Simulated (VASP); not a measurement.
# In2TeH2 (I4/mmm) in VASP: notebook, part 2 of 2

VASP 6.6.1. Earlier steps stand in the parts before.

**3. Single point, PBE**

INCAR

```
ALGO = Normal
EDIFF = 1E-6
ENCUT = 520
GGA = PE
ISIF = 2
ISMEAR = 0
LASPH = True
LCHARG = False
LREAL = False
LWAVE = False
NBANDS = 25
NELM = 100
PREC = Accurate
SIGMA = 0.1
```

KPOINTS

```
k-points
0
Gamma
  6 6 6
```

POSCAR

```
In2TeH2
1.0
   -2.2657470461      2.2657470461      4.8634204694
    2.2657470461     -2.2657470461      4.8634204694
    2.2657470461      2.2657470461     -4.8634204694
In Te H
2 1 2
Direct
    0.7500000000      0.2500000000      0.5000000000
    0.2500000000      0.7500000000      0.5000000000
    0.0000000000      0.0000000000      0.0000000000
    0.6898172141      0.6898172141      0.0000000000
    0.3101827859      0.3101827859      0.0000000000
```

Potentials or basis: VASP PAW PBE potentials, release 64 (In_d, Te, H).

On the command line:

```sh
$ cat potpaw_PBE.64/In_d/POTCAR potpaw_PBE.64/Te/POTCAR potpaw_PBE.64/H/POTCAR > POTCAR
$ mpirun -np 1 vasp_std > vasp.out
```

It took 75 s on 1 thread of AMD EPYC 9R45 (Zen 5), shared host; peak memory 0.33 GiB.

The run converged. Its results:

```yaml
Free_energy: -13.2643 eV
Pressure: -0.1 GPa
Largest_force: 0.012 eV/Å
Band_gap_on_the_k_mesh: zero (bands 17 and 18 overlap by 1.17 eV)
```

Forces on the atoms (eV/Å):
```
In   0.000  0.000  0.000
In   0.000  0.000  0.000
Te   0.000  0.000  0.000
H    0.000  0.000 -0.012
H    0.000  0.000  0.012
```

Stress tensor (GPa, compression positive):
```
-0.30  0.00  0.00
 0.00 -0.30  0.00
 0.00  0.00  0.20
```

Levels at points of the mesh, in eV from the Fermi level:
```csv
k point,band 15,band 16,band 17,band 18,band 19,band 20
"(0.00, 0.00, 0.00)",-1.04,-1.04,-0.61,-0.13,-0.13,2.50
"(0.50, 0.00, 0.00)",-1.23,-0.85,-0.38,0.70,1.95,2.51
"(0.50, 0.50, 0.00)",-4.21,-3.09,-0.77,0.42,2.06,3.89
"(0.50, 0.50, 0.50)",-2.21,-1.14,-0.10,2.26,2.26,2.75
```

Caveat: spin-orbit coupling is left out, which moves the levels of the heavy elements.

**4. Single point, PBE**

This run uses another cell than the first one, of 20.71 Å³/atom.

INCAR

```
SYSTEM = In2TeH2
PREC = Accurate
ENCUT = 520
EDIFF = 1E-6
ISMEAR = 0
SIGMA = 0.1
LREAL = .False.
LASPH = .True.
NELM = 60
ALGO = Normal
ISIF = 2
LWAVE = .False.
LCHARG = .False.
GGA = PE
NBANDS = 25
```

KPOINTS

```
regular mesh
0
Gamma
  6 6 6
  0 0 0
```

POSCAR

```
In2TeH2
1.0
   -2.1627948200      2.1627948200      5.5353129500
    2.1627948200     -2.1627948200      5.5353129500
    2.1627948200      2.1627948200     -5.5353129500
In Te H
2 1 2
Direct
    0.7500000000      0.2500000000      0.5000000000
    0.2500000000      0.7500000000      0.5000000000
    0.0000000000      0.0000000000      0.0000000000
    0.6145864100      0.6145864100      0.0000000000
    0.3854135900      0.3854135900      0.0000000000
```

On the command line:

```sh
$ cat potpaw_PBE.64/In_d/POTCAR potpaw_PBE.64/Te/POTCAR potpaw_PBE.64/H/POTCAR > POTCAR
$ mpirun -np 1 vasp_std > vasp.out
```

It took 75 s on 1 thread of AMD EPYC 9R45 (Zen 5), shared host; peak memory 0.33 GiB.

It converged, with:

- Free energy: -11.7828 eV
- Pressure: -2.8 GPa
- Largest force: 0.641 eV/Å
- Band gap on the k mesh: zero (bands 17 and 18 overlap by 1.82 eV)

Forces in eV/Å, atoms in the order of the input:
```
In   0.000  0.000  0.000
In   0.000  0.000  0.000
Te   0.000  0.000  0.000
H    0.000  0.000  0.641
H    0.000  0.000 -0.641
```

Stress tensor (GPa, compression positive):
```
 0.04  0.00  0.00
 0.00  0.04  0.00
 0.00  0.00 -8.40
```

Levels at points of the mesh, in eV from the Fermi level:
| k point | band 14 | band 15 | band 16 | band 17 | band 18 | band 19 | band 20 | band 21 |
| --- | --- | --- | --- | --- | --- | --- | --- | --- |
| (0.00, 0.00, 0.00) | -0.45 | -0.43 | -0.28 | -0.28 | 0.44 | 0.49 | 0.49 | 3.69 |
| (0.50, 0.00, 0.00) | -3.28 | -0.48 | -0.17 | -0.13 | 0.36 | 2.98 | 3.35 | 3.74 |
| (0.50, 0.50, 0.00) | -3.87 | -3.73 | -2.44 | -1.13 | -0.18 | 0.77 | 1.86 | 3.44 |
| (0.50, 0.50, 0.50) | -1.11 | -1.11 | -0.01 | 0.18 | 1.34 | 2.06 | 2.06 | 3.22 |

Caveat: the stress differs along the axes, from -8 to 0 GPa; spin-orbit coupling is left out, which moves the levels of the heavy elements.

**5. Relaxation of cell and atoms, PBE**

This run uses another cell than the first one, of 20.71 Å³/atom.

INCAR

```
PREC     = Accurate       # precision mode
ENCUT    = 600            # plane-wave cutoff, eV
EDIFF    = 1E-6           # SCF threshold, eV
ISMEAR   = 0              # smearing method
SIGMA    = 0.1            # smearing width, eV
LREAL    = False          # projectors in reciprocal space
LASPH    = True           # aspherical terms in the spheres
NELM     = 100            # most SCF steps
ALGO     = Normal         # electronic algorithm
ISIF     = 3              # what is computed and relaxed
LWAVE    = False          # write WAVECAR
LCHARG   = False          # write CHGCAR
GGA      = PE             # functional
IBRION   = 2              # ionic algorithm
NSW      = 90             # ionic steps
EDIFFG   = -0.04          # ionic threshold
```

KPOINTS

```
Automatic mesh
0
Gamma
  6 6 6
```

POSCAR is that of step 4.

On the command line:

```sh
$ cat potpaw_PBE.64/In_d/POTCAR potpaw_PBE.64/Te/POTCAR potpaw_PBE.64/H/POTCAR > POTCAR
$ mpirun -np 1 vasp_std > vasp.out
```

Run time: 23 min. Hardware: 1 thread of AMD EPYC 9R45 (Zen 5), shared host; peak memory 0.47 GiB.

The run converged. Its results:

| Quantity | Value |
| --- | --- |
| Free energy | -13.2649 eV |
| Relaxed volume | 19.92 Å³/atom |
| Relaxed cell | a = 5.842 Å, b = 5.842 Å, c = 5.842 Å, α = 134.57°, β = 134.57°, γ = 66.19° |
| Space group after relaxing (to 0.1 Å) | I4/mmm (No. 139) |
| Energy gained by relaxing | 296.4 meV/atom |
| Ionic steps | 22 |
| Pressure after relaxing | 0.1 GPa |
| Largest force after relaxing | 0.005 eV/Å |
| Band gap on the k mesh | zero (bands 17 and 18 overlap by 1.23 eV) |

Forces in eV/Å, atoms in the order of the input:
```
In   0.000  0.000  0.000
In   0.000  0.000  0.000
Te   0.000  0.000  0.000
H    0.000  0.000 -0.005
H    0.000  0.000  0.005
```

Stress tensor (GPa, compression positive):
```
0.12 0.00 0.00
0.00 0.12 0.00
0.00 0.00 0.02
```

The path:
| step | energy change (eV) | largest force (eV/Å) | pressure (GPa) | volume (Å³) |
| --- | --- | --- | --- | --- |
| 1 | 0.0000 | 0.6407 | -2.73 | 103.57 |
| 2 | -0.3103 | 0.7281 | -1.44 | 98.27 |
| 3 | -0.7315 | 0.3091 | 8.89 | 82.31 |
| 4 | -0.7678 | 0.4947 | 3.64 | 87.90 |
| 5 | -0.7939 | 0.4199 | 5.44 | 85.64 |
| 6 | -0.9697 | 0.4390 | 4.71 | 87.20 |
| 7 | -1.0254 | 0.0370 | 3.63 | 89.82 |
| 8 | -1.0676 | 0.2059 | 3.86 | 89.04 |
| 9 | -1.1489 | 0.2876 | 1.01 | 93.67 |
| 10 | -1.1604 | 0.3349 | -0.45 | 96.84 |
| 11 | -1.1606 | 0.3307 | -0.35 | 96.54 |
| 12 | -1.1738 | 0.3482 | -0.35 | 96.55 |
| 13 | -1.2158 | 0.3869 | -0.33 | 96.57 |
| 14 | -1.3027 | 0.4281 | -0.09 | 96.53 |
| 15 | -1.4253 | 0.3016 | 0.93 | 96.17 |
| 16 | -1.1300 | 0.2756 | 5.04 | 94.38 |
| 17 | -1.4469 | 0.1732 | 1.44 | 96.01 |
| 18 | -1.4631 | 0.1320 | 0.91 | 97.38 |
| 19 | -1.4759 | 0.0584 | 0.05 | 99.86 |
| 20 | -1.4762 | 0.0482 | -0.07 | 100.22 |
| 21 | -1.4791 | 0.0323 | -0.03 | 100.03 |
| 22 | -1.4820 | 0.0047 | 0.09 | 99.60 |

Final structure:
```yaml
crystal:
  lattice:
    - [-2.25562, 2.25562, 4.89403]
    - [2.25562, -2.25562, 4.89403]
    - [2.25562, 2.25562, -4.89403]
  atoms:
    - { symbol: In, position: [0.75000, 0.25000, 0.50000] }
    - { symbol: In, position: [0.25000, 0.75000, 0.50000] }
    - { symbol: Te, position: [0.00000, 0.00000, 0.00000] }
    - { symbol: H, position: [0.69053, 0.69053, 0.00000] }
    - { symbol: H, position: [0.30947, 0.30947, 0.00000] }
```

Levels at points of the mesh, in eV from the Fermi level:
```tsv
k point	band 14	band 15	band 16	band 17	band 18	band 19	band 20	band 21
(0.00, 0.00, 0.00)	-2.37	-1.02	-1.02	-0.56	-0.15	-0.15	2.54	2.97
(0.50, 0.00, 0.00)	-3.08	-1.19	-0.88	-0.37	0.69	1.97	2.48	3.30
(0.50, 0.50, 0.00)	-4.85	-4.23	-3.08	-0.81	0.36	2.01	3.85	6.27
(0.50, 0.50, 0.50)	-2.19	-2.19	-1.08	-0.15	2.21	2.21	2.71	4.11
```

Caveat: spin-orbit coupling is left out, which moves the levels of the heavy elements.

**6. Single point, PBE**

INCAR

```
SYSTEM = In2TeH2
PREC = Accurate
ENCUT = 520
EDIFF = 1E-6
ISMEAR = 0
SIGMA = 0.1
LREAL = .False.
LASPH = .True.
NELM = 80
ALGO = Normal
ISIF = 2
LWAVE = .False.
LCHARG = .False.
GGA = PE
NBANDS = 25
```

KPOINTS

```
Automatic mesh
0
Gamma
  12 12 12
  0 0 0
```

POSCAR

```
In2TeH2
1.0
   -2.2607366727      2.2607366727      4.8943036327
    2.2607366727     -2.2607366727      4.8943036327
    2.2607366727      2.2607366727     -4.8943036327
In Te H
2 1 2
Direct
    0.7500000000      0.2500000000      0.5000000000
    0.2500000000      0.7500000000      0.5000000000
    0.0000000000      0.0000000000      0.0000000000
    0.6909633801      0.6909633801      0.0000000000
    0.3090366199      0.3090366199      0.0000000000
```

Potentials or basis: VASP PAW PBE potentials, release 64 (In_d, Te, H).

On the command line:

```sh
$ cat potpaw_PBE.64/In_d/POTCAR potpaw_PBE.64/Te/POTCAR potpaw_PBE.64/H/POTCAR > POTCAR
$ mpirun -np 1 vasp_std > vasp.out
```

It took 6.7 min on 1 thread of AMD EPYC 9R45 (Zen 5), shared host; peak memory 0.57 GiB.

It converged, with:

| Item | Value |
| --- | --- |
| Free energy | -13.2484 eV |
| Pressure | 0.0 GPa |
| Band gap on the k mesh | zero (bands 17 and 18 overlap by 1.35 eV) |

Forces on the atoms (eV/Å):
```
In   0.000  0.000  0.000
In   0.000  0.000  0.000
Te   0.000  0.000  0.000
H    0.000  0.000 -0.003
H    0.000  0.000  0.003
```

Levels at points of the mesh, in eV from the Fermi level:
| k point | band 14 | band 15 | band 16 | band 17 | band 18 | band 19 | band 20 | band 21 |
| --- | --- | --- | --- | --- | --- | --- | --- | --- |
| (0.00, 0.00, 0.00) | -2.30 | -0.95 | -0.95 | -0.52 | -0.08 | -0.08 | 2.61 | 3.04 |
| (0.50, 0.00, 0.00) | -2.99 | -1.12 | -0.81 | -0.31 | 0.74 | 2.03 | 2.54 | 3.36 |
| (0.50, 0.50, 0.00) | -4.77 | -4.15 | -3.00 | -0.73 | 0.43 | 2.09 | 3.93 | 6.31 |
| (0.50, 0.50, 0.50) | -2.11 | -2.11 | -1.03 | -0.07 | 2.28 | 2.28 | 2.76 | 4.14 |

Caveat: spin-orbit coupling is left out, which moves the levels of the heavy elements.

**7. The runs side by side**

| task | cell | k mesh | cutoff (eV) | gap on the mesh (eV) | pressure (GPa) | largest force (eV/Å) |
| --- | --- | --- | --- | --- | --- | --- |
| single point | a = 5.846 Å, angles 134.5, 134.5, 66.3°, 5 atoms, atomic positions A | 12 × 12 × 12 | 500 | none | 0.0 | - |
| single point | a = 5.824 Å, angles 134.2, 134.2, 66.8°, 5 atoms, atomic positions B | 6 × 6 × 6 | 520 | none | -0.1 | 0.01 |
| single point | a = 6.324 Å, angles 140.0, 140.0, 57.8°, 5 atoms, atomic positions C | 6 × 6 × 6 | 520 | none | -2.8 | 0.64 |
| relaxation of cell and atoms | relaxed from a = 6.324 Å, angles 140.0, 140.0, 57.8°, 5 atoms, atomic positions C | 6 × 6 × 6 | 600 | none | 0.1 | - |
| single point | a = 5.846 Å, angles 134.5, 134.5, 66.3°, 5 atoms, atomic positions A | 12 × 12 × 12 | 520 | none | 0.0 | - |

Alike in all rows: level PBE; potentials or basis VASP PAW PBE potentials, release 64 (In_d, Te, H); no spin polarisation; smearing gaussian 0.1 eV.

Caveats: spin-orbit coupling is left out, which moves the levels of the heavy elements; the stress differs along the axes, from -8 to 0 GPa (at least some runs).

Total energies depend on the potentials used, so only differences within one code and one set of settings carry meaning.
